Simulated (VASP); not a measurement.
# ZrO (P-62m) in VASP: a series of runs

Runs on ZrO. Level: PBE. Tasks: relaxation of cell and atoms, single point.

Program: VASP 6.6.1. These are calculated values, not measurements. Logs are shortened: lines on timing, memory, paths and dates and some standing lists are left out, and cuts for length are marked.

## (1) The cell of the first run

Symmetry: P-62m, No. 189, hexagonal system. The conventional cell has a = 5.310 Å, b = 5.310 Å, c = 3.200 Å, α = 90.00°, β = 90.00°, γ = 120.00°. Within 3.2 Å of Zr (site symmetry -6) lie 6 O at 2.27 Å and 5 Zr at 3.07 to 3.20 Å. Within 2.8 Å of Zr (site symmetry -62m) lie 3 O at 2.15 Å. Within 2.8 Å of O (site symmetry m2m) lie 5 Zr at 2.15 to 2.27 Å and 4 O at 2.79 Å.

## (2) Relaxation of cell and atoms, PBE

INCAR

```
SYSTEM = ZrO
PREC = Accurate ; ENCUT = 600
EDIFF = 1E-6 ; ISMEAR = 0
SIGMA = 0.1 ; LREAL = .False.
LASPH = .True. ; NELM = 80
ALGO = Normal ; ISIF = 3
LWAVE = .False. ; LCHARG = .False.
GGA = PE ; IBRION = 2
NSW = 80 ; EDIFFG = -0.01
```

KPOINTS

```
Automatic mesh
0
Gamma
  12 12 12
  0 0 0
```

POSCAR

```
ZrO
1.0
    5.3098673792      0.0000000000      0.0000000000
   -2.6549336896      4.5984800411      0.0000000000
    0.0000000000      0.0000000000      3.1997659255
Zr O
3 3
Direct
    0.6666666667      0.3333333333      0.5000000000
    0.3333333333      0.6666666667      0.5000000000
    0.0000000000      0.0000000000      0.0000000000
    0.5947968804      0.5947968804      0.0000000000
    0.4052031196      0.0000000000      0.0000000000
    0.0000000000      0.4052031196      0.0000000000
```

Potentials or basis: VASP PAW PBE potentials, release 64 (Zr_sv, O).

On the command line:

```
cat potpaw_PBE.64/Zr_sv/POTCAR potpaw_PBE.64/O/POTCAR > POTCAR
mpirun -np 1 vasp_std > vasp.out
```

OUTCAR:

```text
SYSTEM = ZrO
   PREC = Accurate
   ENCUT = 600
   EDIFF = 1E-6
   ISMEAR = 0
   LREAL = .False.
   LASPH = .True.
   NELM = 80
   ISIF = 3
   GGA = PE
   IBRION = 2
   NSW = 80
   EDIFFG = -0.01

 ion  position               nearest neighbor table
   1  0.667  0.333  0.500-   6 2.27   6 2.27   5 2.27   5 2.27   4 2.27   4 2.27   2 3.07   2 3.07
                             2 3.07   3 3.46   3 3.46   3 3.46   3 3.46   3 3.46   3 3.46
   2  0.333  0.667  0.500-   5 2.27   5 2.27   6 2.27   6 2.27   4 2.27   4 2.27   1 3.07   1 3.07
                             1 3.07   3 3.46   3 3.46   3 3.46   3 3.46   3 3.46   3 3.46
   3  0.000  0.000  0.000-   4 2.15   6 2.15   5 2.15   2 3.46   1 3.46   1 3.46   2 3.46   2 3.46
                             2 3.46   1 3.46   1 3.46   1 3.46   1 3.46   2 3.46   2 3.46
   4  0.595  0.595  0.000-   3 2.15   1 2.27   1 2.27   2 2.27   2 2.27
   5  0.405  0.000  0.000-   3 2.15   2 2.27   2 2.27   1 2.27   1 2.27
   6  0.000  0.405  0.000-   3 2.15   1 2.27   1 2.27   2 2.27   2 2.27

  LATTYP: Found a hexagonal cell.
 ALAT       =     5.3098673792
 C/A-ratio  =     0.6026075035

  Lattice vectors:

 A1 = (   5.3098673792,   0.0000000000,   0.0000000000)
 A2 = (  -2.6549336896,   4.5984800411,   0.0000000000)
 A3 = (   0.0000000000,   0.0000000000,   3.1997659255)

Analysis of symmetry for initial positions (statically):
=====================================================================
 Subroutine PRICEL returns:
 Original cell was already a primitive cell.

 Routine SETGRP: Setting up the symmetry group for a
 hexagonal supercell.

 Subroutine GETGRP returns: Found 12 space group operations
 (whereof 12 operations were pure point group operations)
 out of a pool of 24 trial point group operations.

The static configuration has the point symmetry D_3h.

Analysis of symmetry for dynamics (positions and initial velocities):
=====================================================================
 Subroutine PRICEL returns:
 Original cell was already a primitive cell.

 Routine SETGRP: Setting up the symmetry group for a
 hexagonal supercell.

 Subroutine GETGRP returns: Found 12 space group operations
 (whereof 12 operations were pure point group operations)
 out of a pool of 24 trial point group operations.

The dynamic configuration has the point symmetry D_3h.

 Subroutine INISYM returns: Found 12 space group operations
 (whereof 12 operations are pure point group operations),
 and found     1 'primitive' translations

----------------------------------------------------------------------------------------

                                     Primitive cell

  volume of cell :      78.1297

  direct lattice vectors                    reciprocal lattice vectors
     5.309867379  0.000000000  0.000000000     0.188328621  0.108731580  0.000000000
    -2.654933690  4.598480041  0.000000000     0.000000000  0.217463160  0.000000000
     0.000000000  0.000000000  3.199765925     0.000000000  0.000000000  0.312522861

  length of vectors
     5.309867379  5.309867379  3.199765925     0.217463160  0.217463160  0.312522861

  position of ions in fractional coordinates (direct lattice)
     0.666666667  0.333333333  0.500000000
     0.333333333  0.666666667  0.500000000
     0.000000000  0.000000000  0.000000000
     0.594796880  0.594796880  0.000000000
     0.405203120  0.000000000  0.000000000
     0.000000000  0.405203120  0.000000000

  ion indices of the primitive-cell ions
   primitive index   ion index
                 1           1
                 2           2
                 3           3
                 4           4
                 5           5
                 6           6

----------------------------------------------------------------------------------------

 KPOINTS: Automatic mesh

Automatic generation of k-mesh.
 Grid dimensions read from file:
 generate k-points for:   12   12   12

 Generating k-lattice:

  Cartesian coordinates                     Fractional coordinates (reciprocal lattice)
     0.015694052  0.009060965  0.000000000     0.083333333 -0.000000000  0.000000000
     0.000000000  0.018121930  0.000000000     0.000000000  0.083333333  0.000000000
     0.000000000  0.000000000  0.026043572     0.000000000  0.000000000  0.083333333

  Length of vectors
     0.018121930  0.018121930  0.026043572

  Shift w.r.t. Gamma in fractional coordinates (k-lattice)
     0.000000000  0.000000000  0.000000000

 Subroutine IBZKPT returns following result:
 ===========================================

 Found    133 irreducible k-points:

 Following reciprocal coordinates:
            Coordinates               Weight
  0.000000  0.000000  0.000000      1.000000
  0.083333  0.000000  0.000000      6.000000
  0.166667  0.000000  0.000000      6.000000
  0.250000  0.000000  0.000000      6.000000
  0.333333  0.000000  0.000000      6.000000
  0.416667  0.000000  0.000000      6.000000
[... 16 lines left out ...]
  0.250000  0.000000  0.083333     12.000000
  0.333333  0.000000  0.083333     12.000000
 [... further k-points ...]
   k-points           NKPTS =    133   k-points in BZ     NKDIM =    133   number of bands    NBANDS=     32
   number of dos      NEDOS =    301   number of ions     NIONS =      6
   total plane-waves  NPLWV =  49392
   dimension x,y,z NGX =    42 NGY =   42 NGZ =   28
   dimension x,y,z NGXF=    84 NGYF=   84 NGZF=   56
   ions per type =               3   3
   NGX,Y,Z   is equivalent  to a cutoff of  13.15, 13.15, 14.55 a.u.
   NGXF,Y,Z  is equivalent  to a cutoff of  26.30, 26.30, 29.10 a.u.
 SYSTEM =  ZrO
   PREC   = accura    normal or accurate (medium, high low for compatibility)
   ISTART =      0    job   : 0-new  1-cont  2-samecut
   ICHARG =      2    charge: 1-file 2-atom 10-const
   ISPIN  =      1    spin polarized calculation?
   LNONCOLLINEAR =      F non collinear calculations
   LSORBIT =      F    spin-orbit coupling
   LASPH  =      T    aspherical Exc in radial PAW
   ENCUT  =  600.0 eV  44.10 Ry    6.64 a.u.  10.61 10.61  6.39*2*pi/ulx,y,z
   NELM   =     80;   NELMIN=  2; NELMDL= -5     # of ELM steps
   EDIFF  = 0.1E-05   stopping-criterion for ELM
   LREAL  =      F    real-space projection
   EDIFFG = -.1E-01   stopping-criterion for IOM
   NSW    =     80    number of steps for IOM
   IBRION =      2    ionic relax: 0-MD 1-quasi-New 2-CG
   NFREE  =      1    steps in history (QN), initial steepest desc. (CG)
   ISIF   =      3    stress and relaxation
   ISYM   =      2    0-nonsym 1-usesym 2-fastsym
   POTIM  = 0.5000    time-step for ionic-motion
   TEBEG  =    0.0;   TEEND  =   0.0 temperature during run
   PSTRESS=    0.0 pullay stress
   NELECT =      54.0000    total number of electrons
   NUPDOWN=      -1.0000    fix difference up-down
   EMIN   =  10.00;   EMAX   =-10.00  energy-range for DOS
   EFERMI =   0.00;   METHOD = LEGACY
   ISMEAR =     0;   SIGMA  =   0.10  broadening in eV -4-tet -1-fermi 0-gaus
   EFERMI_NEDOS =   21; number of points for ismear=-14 and -15
   IALGO  =     38    algorithm
   IMIX   =      4    mixing-type and parameters
     AMIX     =   0.40;   BMIX     =  1.00
     AMIX_MAG =   1.60;   BMIX_MAG =  1.00
  volume/ion in A,a.u.               =      13.02        87.87
  Fermi-wavevector in a.u.,A,eV,Ry     =   1.447440  2.735266 28.505344  2.095084
  Thomas-Fermi vector in A             =   2.565395
   LORBIT       =      0    0 simple, 1 ext, 2 COOP (PROOUT), +10 PAW based schemes
   GGA     = PE    functional components
   LHFCALC =     F    Hartree Fock is set to
   AEXX    =    0.0000 exact exchange contribution
   IVDW    =     0    specifies the selected vdW correction
   LEPSILON=     F    determine dielectric tensor
   LRPA    =     F    only Hartree local field effects (RPA)
 conjugate gradient relaxation of ions
 non-spin polarized calculation
 Gauss-broadening in eV      SIGMA  =   0.10
  energy-cutoff  :      600.00
  volume of cell :       78.13
 maximum number of plane-waves:      2653
   NGX = 21   NGY = 21   NGZ = 13

--------------------------------------- Ionic step        1  -------------------------------------------

 number of electron      54.0000012 magnetization

 Free energy of the ion-electron system (eV)
  ---------------------------------------------------
  ext. energy  EPLUGINS =         0.00000000
  ---------------------------------------------------
  free energy    TOTEN  =       -56.43871799 eV

  energy without entropy =      -56.43745431  energy(sigma->0) =      -56.43808615

------------------------ aborting loop because EDIFF is reached ----------------------------------------

  FORCE on cell =-STRESS in cart. coord.  units (eV):
  Direction    XX          YY          ZZ          XY          YZ          ZX
  --------------------------------------------------------------------------------------
  -------------------------------------------------------------------------------------
  Total        0.0963419      0.0963419      0.0003583      0.0000000     -0.0000000      0.0000000
  in kB        1.9756472      1.9756472      0.0073466      0.0000000     -0.0000000      0.0000000
  external PRESSURE =       1.3195470 kB  Pullay stress =       0.0000000 kB
[... 65 lines left out ...]
  energy  without entropy=      -56.4374732562  energy(sigma->0) =      -56.43809855

--------------------------------------- Ionic step        3  -------------------------------------------

 number of electron      54.0000012 magnetization

 Free energy of the ion-electron system (eV)
  ---------------------------------------------------
  ext. energy  EPLUGINS =         0.00000000
  ---------------------------------------------------
  free energy    TOTEN  =       -56.43875647 eV

  energy without entropy =      -56.43749937  energy(sigma->0) =      -56.43812792

 E-fermi :  11.1207     XC(G=0): -11.9997

 val. band max:       11.1189617486   @ k =   0.1667   0.0000   0.5000
 cond. band min:      11.1451286503   @ k =   0.0833   0.0833   0.5000
 fundamental gap:      0.0261669018
 Fermi energy:        11.1207406740

 k-point     1 :       0.0000    0.0000    0.0000
  band No.  band energies     occupation
      1     -39.0784      2.00000
      2     -38.9441      2.00000
      3     -38.5834      2.00000
      4     -17.6180      2.00000
      5     -17.6180      2.00000
      6     -17.0964      2.00000
[... 829 lines left out ...]
     31      12.8496      0.00000
     32      13.3677      0.00000

 [... further k-points ...]

------------------------ aborting loop because EDIFF is reached ----------------------------------------

  FORCE on cell =-STRESS in cart. coord.  units (eV):
  Direction    XX          YY          ZZ          XY          YZ          ZX
  --------------------------------------------------------------------------------------
  -------------------------------------------------------------------------------------
  Total       -0.0022276     -0.0022276     -0.0579412      0.0000000      0.0000000     -0.0000000
  in kB       -0.0456424     -0.0456424     -1.1871974      0.0000000      0.0000000     -0.0000000
  external PRESSURE =      -0.4261607 kB  Pullay stress =       0.0000000 kB
[... 21 lines left out ...]
  FREE ENERGIE OF THE ION-ELECTRON SYSTEM (eV)
  ---------------------------------------------------
  free  energy   TOTEN  =       -56.4387564655 eV

  energy  without entropy=      -56.4374993672  energy(sigma->0) =      -56.43812792

 reached required accuracy - stopping structural energy minimisation
```

It took 10 min on 1 thread of Intel Xeon Platinum 8375C at 2.90GHz (Ice Lake), shared host; peak memory 0.45 GiB.

What came out:

| Item | Value |
| --- | --- |
| Free energy | -56.4388 eV |
| Relaxed volume | 13.03 Å³/atom |
| Relaxed cell | a = 5.312 Å, b = 5.312 Å, c = 3.200 Å, α = 90.00°, β = 90.00°, γ = 120.00° |
| Space group after relaxing (to 0.1 Å) | P-62m (No. 189) |
| Energy gained by relaxing | 0.0 meV/atom |
| Ionic steps | 3 |
| Pressure after relaxing | 0.0 GPa |
| Band gap on the k mesh | zero (bands 27 and 28 overlap by 0.58 eV) |

Stress tensor (GPa, compression positive):
```
 0.00  0.00  0.00
 0.00  0.00  0.00
 0.00  0.00 -0.12
```

Final structure:
```xyz
6
Lattice="5.3121 0.0000 0.0000 -2.6560 4.6004 0.0000 0.0000 0.0000 3.1998" Properties=species:S:1:pos:R:3 pbc="T T T"
Zr    2.6560    1.5335    1.5999
Zr    0.0000    3.0669    1.5999
Zr    0.0000    0.0000    0.0000
O     1.5797    2.7361    0.0000
O     2.1526    0.0000    0.0000
O    -1.0763    1.8642    3.1998
```

Levels at points of the mesh, in eV from the Fermi level:
```tsv
k point	band 23	band 24	band 25	band 26	band 27	band 28	band 29	band 30	band 31	band 32
(0.00, 0.00, 0.00)	-5.72	-5.58	-3.89	-0.74	-0.74	-0.48	0.78	0.78	1.18	1.18
(0.50, 0.00, 0.00)	-5.91	-5.19	-2.73	-1.98	-1.66	0.36	1.75	2.10	2.22	2.24
(0.00, 0.00, 0.50)	-5.69	-5.61	-2.12	-2.12	0.10	1.40	1.40	2.11	2.11	3.00
(0.50, 0.00, 0.50)	-6.18	-5.38	-2.13	-1.26	-0.72	1.06	1.29	2.23	2.49	2.80
```

## (3) Single point, PBE

INCAR

```
SYSTEM = ZrO
PREC = Accurate
ENCUT = 520
EDIFF = 1E-6
ISMEAR = 0
SIGMA = 0.1
LREAL = .False.
LASPH = .True.
NELM = 60
ALGO = Normal
ISIF = 2
LWAVE = .False.
LCHARG = .True.
GGA = PE
LELF = .True.
LVHAR = .True.
NBANDS = 36
```

KPOINTS

```
regular mesh
0
Gamma
  12 12 12
  0 0 0
```

POSCAR

```
ZrO
1.0
    5.3135773097      0.0000000000      0.0000000000
   -2.6567886548      4.6016929352      0.0000000000
    0.0000000000      0.0000000000      3.1958647316
Zr O
3 3
Direct
    0.6666666667      0.3333333333      0.5000000000
    0.3333333333      0.6666666667      0.5000000000
    0.0000000000      0.0000000000      0.0000000000
    0.5950432530      0.5950432530      0.0000000000
    0.4049567470      0.0000000000      0.0000000000
    0.0000000000      0.4049567470      0.0000000000
```

Potentials or basis: VASP PAW PBE potentials, release 64 (Zr_sv, O).

On the command line:

```
cat potpaw_PBE.64/Zr_sv/POTCAR potpaw_PBE.64/O/POTCAR > POTCAR
mpirun -np 1 vasp_std > vasp.out
```

OUTCAR:

```text
SYSTEM = ZrO
   PREC = Accurate
   ENCUT = 520
   EDIFF = 1E-6
   ISMEAR = 0
   LREAL = .False.
   LASPH = .True.
   NELM = 60
   ISIF = 2
   GGA = PE

 ion  position               nearest neighbor table
   1  0.667  0.333  0.500-   6 2.27   6 2.27   5 2.27   5 2.27   4 2.27   4 2.27   2 3.07   2 3.07
                             2 3.07   3 3.46   3 3.46   3 3.46   3 3.46   3 3.46   3 3.46
   2  0.333  0.667  0.500-   5 2.27   5 2.27   6 2.27   6 2.27   4 2.27   4 2.27   1 3.07   1 3.07
                             1 3.07   3 3.46   3 3.46   3 3.46   3 3.46   3 3.46   3 3.46
   3  0.000  0.000  0.000-   6 2.15   5 2.15   4 2.15   2 3.46   1 3.46   1 3.46   2 3.46   2 3.46
                             2 3.46   1 3.46   1 3.46   1 3.46   1 3.46   2 3.46   2 3.46
[... 1149 lines left out ...]
  in kB        2.2783887      2.2783887      3.5617712      0.0000000      0.0000000      0.0000000
  external PRESSURE =       2.7061829 kB  Pullay stress =       0.0000000 kB

 VOLUME and BASIS-vectors are now :
 -----------------------------------------------------------------------------
  energy-cutoff  :      520.00
  volume of cell :       78.14
      direct lattice vectors                 reciprocal lattice vectors
     5.313577310  0.000000000  0.000000000     0.188197130  0.108655664  0.000000000
    -2.656788655  4.601692935  0.000000000     0.000000000  0.217311327  0.000000000
     0.000000000  0.000000000  3.195864732     0.000000000  0.000000000  0.312904357

 POSITION                                       TOTAL-FORCE (eV/Angst)
 -----------------------------------------------------------------------------------
      2.65679      1.53390      1.59793        -0.000000      0.000000      0.000000
     -0.00000      3.06780      1.59793        -0.000000      0.000000      0.000000
      0.00000      0.00000      0.00000        -0.000000     -0.000000      0.000000
      1.58090      2.73821      0.00000        -0.006529     -0.011309      0.000000
      2.15177      0.00000      0.00000         0.013058      0.000000      0.000000
     -1.07588      1.86349      0.00000        -0.006529      0.011309     -0.000000
 -----------------------------------------------------------------------------------
    total drift:                               -0.000002     -0.000003      0.000001

  FREE ENERGIE OF THE ION-ELECTRON SYSTEM (eV)
  ---------------------------------------------------
  free  energy   TOTEN  =       -56.4308489897 eV

  energy  without entropy=      -56.4296351916  energy(sigma->0) =      -56.43024209
```

OSZICAR:

```text
N       E                     dE             d eps       ncg     rms          rms(c)
DAV:   1     0.526704988367E+03    0.52670E+03   -0.30574E+04  9576   0.155E+03
DAV:   2    -0.214627493500E+02   -0.54817E+03   -0.53484E+03 11252   0.437E+02
DAV:   3    -0.615780687323E+02   -0.40115E+02   -0.39763E+02 14324   0.106E+02
DAV:   4    -0.636729225277E+02   -0.20949E+01   -0.20906E+01 14620   0.202E+01
DAV:   5    -0.637140242144E+02   -0.41102E-01   -0.41090E-01 12936   0.275E+00    0.317E+01
DAV:   6    -0.565372474125E+02    0.71768E+01   -0.36176E+01 12260   0.338E+01    0.137E+01
DAV:   7    -0.564619418118E+02    0.75306E-01   -0.33564E+00 14436   0.884E+00    0.830E+00
DAV:   8    -0.564432257135E+02    0.18716E-01   -0.44684E-01 11296   0.393E+00    0.104E+00
DAV:   9    -0.564312974771E+02    0.11928E-01   -0.13037E-01 13124   0.177E+00    0.692E-01
DAV:  10    -0.564307692526E+02    0.52822E-03   -0.17662E-02 11740   0.880E-01    0.159E-01
DAV:  11    -0.564308469343E+02   -0.77682E-04   -0.80325E-04 14428   0.184E-01    0.441E-02
DAV:  12    -0.564308521577E+02   -0.52233E-05   -0.71554E-05 12740   0.529E-02    0.317E-02
DAV:  13    -0.564308491943E+02    0.29634E-05   -0.22020E-05 13120   0.271E-02    0.408E-03
DAV:  14    -0.564308489897E+02    0.20459E-06   -0.14526E-06  7688   0.667E-03
   1 F= -.56430849E+02 E0= -.56430242E+02  d E =-.121380E-02
```

It took 9.5 min on 1 thread of AMD EPYC 7R13, shared host; peak memory 0.36 GiB.

What came out:

```yaml
Free_energy: -56.4308 eV
Pressure: 0.3 GPa
Largest_force: 0.013 eV/Å
Band_gap_on_the_k_mesh: zero (bands 27 and 28 overlap by 0.61 eV)
```

Forces on the atoms (eV/Å):
```
Zr   0.000  0.000  0.000
Zr   0.000  0.000  0.000
Zr   0.000  0.000  0.000
O   -0.007 -0.011  0.000
O    0.013  0.000  0.000
O   -0.007  0.011  0.000
```
